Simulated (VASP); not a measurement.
# V (Fd-3m) in VASP: a series of runs

The runs below take V through electric field gradients, with LDA, PBE.

Everything below comes from runs of VASP 6.6.1. Logs are shortened: lines on timing, memory, paths and dates and some standing lists are left out, and cuts for length are marked.

## Step 1: The cell of the first run

Symmetry: Fd-3m, No. 227, cubic system. The conventional cell has a = 5.467 Å, b = 5.467 Å, c = 5.467 Å, α = 90.00°, β = 90.00°, γ = 90.00°. Within 3.1 Å of V (site symmetry -43m) lie 4 V at 2.37 Å.

## Step 2: Electric field gradients, LDA, collinear spin, ferromagnetic start

File INCAR:

```
PREC     = Accurate       # precision mode
ENCUT    = 520            # plane-wave cutoff, eV
EDIFF    = 1E-8           # SCF threshold, eV
ISMEAR   = -1             # smearing method
SIGMA    = 0.08           # smearing width, eV
LREAL    = F              # projectors in reciprocal space
LASPH    = T              # aspherical terms in the spheres
NELM     = 150            # most SCF steps
ALGO     = Normal         # electronic algorithm
ISIF     = 2              # what is computed and relaxed
LWAVE    = F              # write WAVECAR
LCHARG   = F              # write CHGCAR
ISPIN    = 2              # spin polarisation
MAGMOM   = 1.5 1.5        # initial moments
LORBIT   = 11             # projections on sites
LMAXMIX  = 4              # l up to which the mixer works
LEFG     = T            
NBANDS   = 24             # bands
```

File KPOINTS:

```
regular mesh
0
Gamma
  10 10 10
```

File POSCAR:

```
V
1.0
    0.0000000000      2.7334772468      2.7334772468
    2.7334772468      0.0000000000      2.7334772468
    2.7334772468      2.7334772468      0.0000000000
V
2
Direct
    0.0000000000      0.0000000000      0.0000000000
    0.2500000000      0.2500000000      0.2500000000
```

Potentials or basis: VASP PAW LDA potentials, release 64 (V_sv).

Launch:

```sh
$ cat potpaw_LDA.64/V_sv/POTCAR > POTCAR
$ mpirun -np 1 vasp_std > vasp.out
```

OUTCAR:

```text
PREC = Accurate
   ENCUT = 520
   EDIFF = 1E-8
   ISMEAR = -1
   LREAL = F
   LASPH = T
   NELM = 150
   ISIF = 2
   ISPIN = 2
   LORBIT = 11

 ion  position               nearest neighbor table
   1  0.000  0.000  0.000-   2 2.37   2 2.37   2 2.37   2 2.37
   2  0.250  0.250  0.250-   1 2.37   1 2.37   1 2.37   1 2.37

  LATTYP: Found a face centered cubic cell.
 ALAT       =     5.4669544936

  Lattice vectors:

 A1 = (   0.0000000000,   2.7334772468,   2.7334772468)
 A2 = (   2.7334772468,   0.0000000000,   2.7334772468)
 A3 = (   2.7334772468,   2.7334772468,   0.0000000000)

Analysis of symmetry for initial positions (statically):
=====================================================================
 Subroutine PRICEL returns:
 Original cell was already a primitive cell.

 Routine SETGRP: Setting up the symmetry group for a
 face centered cubic supercell.

 Subroutine GETGRP returns: Found 48 space group operations
 (whereof 24 operations were pure point group operations)
 out of a pool of 48 trial point group operations.

The static configuration has the point symmetry T_d .
 The point group associated with its full space group is O_h .

Analysis of symmetry for dynamics (positions and initial velocities):
=====================================================================
 Subroutine PRICEL returns:
 Original cell was already a primitive cell.

 Routine SETGRP: Setting up the symmetry group for a
 face centered cubic supercell.

 Subroutine GETGRP returns: Found 48 space group operations
 (whereof 24 operations were pure point group operations)
 out of a pool of 48 trial point group operations.

The dynamic configuration has the point symmetry T_d .
 The point group associated with its full space group is O_h .

Analysis of structural, dynamic, and magnetic symmetry:
=====================================================================
 Subroutine PRICEL returns:
 Original cell was already a primitive cell.

 Routine SETGRP: Setting up the symmetry group for a
 face centered cubic supercell.

 Subroutine GETGRP returns: Found 48 space group operations
 (whereof 24 operations were pure point group operations)
 out of a pool of 48 trial point group operations.

The overall configuration has the point symmetry T_d .
 The point group associated with its full space group is O_h .

 Subroutine INISYM returns: Found 48 space group operations
 (whereof 24 operations are pure point group operations),
 and found     1 'primitive' translations

----------------------------------------------------------------------------------------

                                     Primitive cell

  volume of cell :      40.8485

  direct lattice vectors                    reciprocal lattice vectors
     0.000000000  2.733477247  2.733477247    -0.182917198  0.182917198  0.182917198
     2.733477247  0.000000000  2.733477247     0.182917198 -0.182917198  0.182917198
     2.733477247  2.733477247  0.000000000     0.182917198  0.182917198 -0.182917198

  length of vectors
     3.865720595  3.865720595  3.865720595     0.316821881  0.316821881  0.316821881

  position of ions in fractional coordinates (direct lattice)
     0.000000000  0.000000000  0.000000000
     0.250000000  0.250000000  0.250000000

  ion indices of the primitive-cell ions
   primitive index   ion index
                 1           1
                 2           2

----------------------------------------------------------------------------------------

 KPOINTS: regular mesh

Automatic generation of k-mesh.
 Grid dimensions read from file:
 generate k-points for:   10   10   10

 Generating k-lattice:

  Cartesian coordinates                     Fractional coordinates (reciprocal lattice)
    -0.018291720  0.018291720  0.018291720     0.100000000  0.000000000  0.000000000
     0.018291720 -0.018291720  0.018291720     0.000000000  0.100000000  0.000000000
     0.018291720  0.018291720 -0.018291720     0.000000000  0.000000000  0.100000000

  Length of vectors
     0.031682188  0.031682188  0.031682188

  Shift w.r.t. Gamma in fractional coordinates (k-lattice)
     0.000000000  0.000000000  0.000000000

 Subroutine IBZKPT returns following result:
 ===========================================

 Found     47 irreducible k-points:

 Following reciprocal coordinates:
            Coordinates               Weight
  0.000000  0.000000  0.000000      1.000000
  0.100000  0.000000  0.000000      8.000000
  0.200000  0.000000  0.000000      8.000000
  0.300000  0.000000  0.000000      8.000000
  0.400000  0.000000  0.000000      8.000000
  0.500000  0.000000  0.000000      4.000000
[... 16 lines left out ...]
  0.300000  0.300000  0.000000      6.000000
  0.400000  0.300000  0.000000     24.000000
 [... further k-points ...]
   k-points           NKPTS =     47   k-points in BZ     NKDIM =     47   number of bands    NBANDS=     24
   number of dos      NEDOS =    301   number of ions     NIONS =      2
   total plane-waves  NPLWV =  27000
   dimension x,y,z NGX =    30 NGY =   30 NGZ =   30
   dimension x,y,z NGXF=    60 NGYF=   60 NGZF=   60
   ions per type =               2
   NGX,Y,Z   is equivalent  to a cutoff of  12.90, 12.90, 12.90 a.u.
   NGXF,Y,Z  is equivalent  to a cutoff of  25.80, 25.80, 25.80 a.u.
 SYSTEM =  unknown system
   PREC   = accura    normal or accurate (medium, high low for compatibility)
   ISTART =      0    job   : 0-new  1-cont  2-samecut
   ICHARG =      2    charge: 1-file 2-atom 10-const
   ISPIN  =      2    spin polarized calculation?
   LNONCOLLINEAR =      F non collinear calculations
   LSORBIT =      F    spin-orbit coupling
   LASPH  =      T    aspherical Exc in radial PAW
   ENCUT  =  520.0 eV  38.22 Ry    6.18 a.u.   7.19  7.19  7.19*2*pi/ulx,y,z
   NELM   =    150;   NELMIN=  2; NELMDL= -5     # of ELM steps
   EDIFF  = 0.1E-07   stopping-criterion for ELM
   LREAL  =      F    real-space projection
   EDIFFG = 0.1E-06   stopping-criterion for IOM
   NSW    =      0    number of steps for IOM
   IBRION =     -1    ionic relax: 0-MD 1-quasi-New 2-CG
   NFREE  =      0    steps in history (QN), initial steepest desc. (CG)
   ISIF   =      2    stress and relaxation
   ISYM   =      2    0-nonsym 1-usesym 2-fastsym
   POTIM  = 0.5000    time-step for ionic-motion
   TEBEG  =    0.0;   TEEND  =   0.0 temperature during run
   PSTRESS=    0.0 pullay stress
   NELECT =      26.0000    total number of electrons
   NUPDOWN=      -1.0000    fix difference up-down
   EMIN   =  10.00;   EMAX   =-10.00  energy-range for DOS
   EFERMI =   0.00;   METHOD = LEGACY
   ISMEAR =    -1;   SIGMA  =   0.08  broadening in eV -4-tet -1-fermi 0-gaus
   EFERMI_NEDOS =   21; number of points for ismear=-14 and -15
   IALGO  =     38    algorithm
   IMIX   =      4    mixing-type and parameters
     AMIX     =   0.40;   BMIX     =  1.00
     AMIX_MAG =   1.60;   BMIX_MAG =  1.00
  volume/ion in A,a.u.               =      20.42       137.83
  Fermi-wavevector in a.u.,A,eV,Ry     =   1.408231  2.661170 26.981901  1.983114
  Thomas-Fermi vector in A             =   2.530409
   LORBIT       =     11    0 simple, 1 ext, 2 COOP (PROOUT), +10 PAW based schemes
   GGA     = CA    functional components
   LHFCALC =     F    Hartree Fock is set to
   AEXX    =    0.0000 exact exchange contribution
   IVDW    =     0    specifies the selected vdW correction
   LEPSILON=     F    determine dielectric tensor
   LRPA    =     F    only Hartree local field effects (RPA)
 spin polarized calculation
  energy-cutoff  :      520.00
  volume of cell :       40.85
 maximum number of plane-waves:      1113
 NGX is ok and might be reduce to    30
   NGX = 15   NGY = 15   NGZ = 15

 number of electron      25.9999990 magnetization       2.0651845

 Free energy of the ion-electron system (eV)
  ---------------------------------------------------
  ext. energy  EPLUGINS =         0.00000000
  ---------------------------------------------------
  free energy    TOTEN  =       -14.81348434 eV

  energy without entropy =      -14.69262942  energy(sigma->0) =      -14.75305688

 E-fermi :   5.0830     XC(G=0): -10.7351

 val. band max:        5.0806228713   @ k =  -0.4000   0.4000   0.0000
 cond. band min:       5.0846452243   @ k =   0.4000   0.4000   0.0000
 fundamental gap:      0.0040223530
 Fermi energy:         5.0830222583

 spin component 1

 k-point     1 :       0.0000    0.0000    0.0000
  band No.  band energies     occupation
      1     -58.3154      1.00000
      2     -57.8447      1.00000
      3     -32.7464      1.00000
      4     -32.7464      1.00000
      5     -32.7464      1.00000
      6     -32.0637      1.00000
[... 16 lines left out ...]
     23      17.7399      0.00000
     24      17.7399      0.00000
[... 598 lines left out ...]
      2     -57.9772      1.00000
      3     -32.8845      1.00000
      4     -32.8777      1.00000
      5     -32.5694      1.00000
      6     -32.2537      1.00000
[... 16 lines left out ...]
     23      15.2701      0.00000
     24      16.3183      0.00000

 [... further k-points ...]

 spin component 2

 k-point     1 :       0.0000    0.0000    0.0000
  band No.  band energies     occupation
      1     -57.5435      1.00000
      2     -57.0741      1.00000
      3     -31.9823      1.00000
      4     -31.9823      1.00000
      5     -31.9823      1.00000
      6     -31.3045      1.00000
[... 16 lines left out ...]
     23      17.8978      0.00000
     24      18.2520      0.00000
[... 598 lines left out ...]
      2     -57.2062      1.00000
      3     -32.1222      1.00000
      4     -32.1153      1.00000
      5     -31.8071      1.00000
      6     -31.4936      1.00000
[... 16 lines left out ...]
     23      15.6591      0.00000
     24      16.7682      0.00000

 [... further k-points ...]
[... 5 lines left out ...]
  --------------------------------------------------------------------------------------
  -------------------------------------------------------------------------------------
  Total       -2.3549538     -2.3549538     -2.3549538     -0.0000000     -0.0000000      0.0000000
  in kB      -92.3669486    -92.3669486    -92.3669486     -0.0000000     -0.0000000      0.0000000
  external PRESSURE =     -92.3669486 kB  Pullay stress =       0.0000000 kB

 VOLUME and BASIS-vectors are now :
 -----------------------------------------------------------------------------
  energy-cutoff  :      520.00
  volume of cell :       40.85
      direct lattice vectors                 reciprocal lattice vectors
     0.000000000  2.733477247  2.733477247    -0.182917198  0.182917198  0.182917198
     2.733477247  0.000000000  2.733477247     0.182917198 -0.182917198  0.182917198
     2.733477247  2.733477247  0.000000000     0.182917198  0.182917198 -0.182917198

 POSITION                                       TOTAL-FORCE (eV/Angst)
 -----------------------------------------------------------------------------------
      0.00000      0.00000      0.00000         0.000000     -0.000000     -0.000000
      1.36674      1.36674      1.36674        -0.000000      0.000000      0.000000
 -----------------------------------------------------------------------------------
    total drift:                                0.000000     -0.000000      0.000000

  FREE ENERGIE OF THE ION-ELECTRON SYSTEM (eV)
  ---------------------------------------------------
  free  energy   TOTEN  =       -14.8134843411 eV

  energy  without entropy=      -14.6926294171  energy(sigma->0) =      -14.75305688

 Electric field gradients (V/A^2)
---------------------------------------------------------------------
 ion       V_xx      V_yy      V_zz      V_xy      V_xz      V_yz
---------------------------------------------------------------------
   1       0.000    -0.000    -0.000    -0.002    -0.002    -0.002
   2       0.000    -0.000    -0.000    -0.002    -0.002    -0.002
---------------------------------------------------------------------

 Electric field gradients after diagonalization (V/A^2)
 (convention: |V_zz| > |V_xx| > |V_yy|)
----------------------------------------------------------------------
 ion       V_xx      V_yy      V_zz     asymmetry (V_yy - V_xx)/ V_zz
----------------------------------------------------------------------
   1       0.002     0.002    -0.004       0.000
   2       0.002     0.002    -0.004       0.000
----------------------------------------------------------------------

           NMR quadrupolar parameters

 Cq : quadrupolar parameter    Cq=e*Q*V_zz/h
 eta: asymmetry parameters     (V_yy - V_xx)/ V_zz
 Q  : nuclear electric quadrupole moment in mb (millibarn)
----------------------------------------------------------------------
 ion       Cq(MHz)       eta       Q (mb)
----------------------------------------------------------------------
   1      -0.000       0.000       1.000
   2      -0.000       0.000       1.000
----------------------------------------------------------------------

 total charge

# of ion       s       p       d       tot
------------------------------------------
    1        2.371   6.071   3.263  11.705
    2        2.371   6.071   3.263  11.705
--------------------------------------------------
tot          4.743  12.142   6.526  23.411

 magnetization (x)

# of ion       s       p       d       tot
------------------------------------------
    1        0.045   0.042   0.855   0.941
    2        0.045   0.042   0.855   0.941
--------------------------------------------------
tot          0.089   0.083   1.709   1.882
```

It took 64 s on 1 thread of Intel Xeon 6975P-C (Granite Rapids), shared host; peak memory 0.19 GiB.

What came out:

- Free energy: -14.8135 eV
- Pressure: -9.2 GPa
- Net moment: 2.07 μB per cell
- Site moments: V +0.94 μB
- Valence electrons inside the program's atomic spheres: V 11.71

Caveat: without QUAD_EFG the Cq values of the log hold for a quadrupole moment of 1 mb, not for the nuclei.

(Part 1 of 2 ends here.)
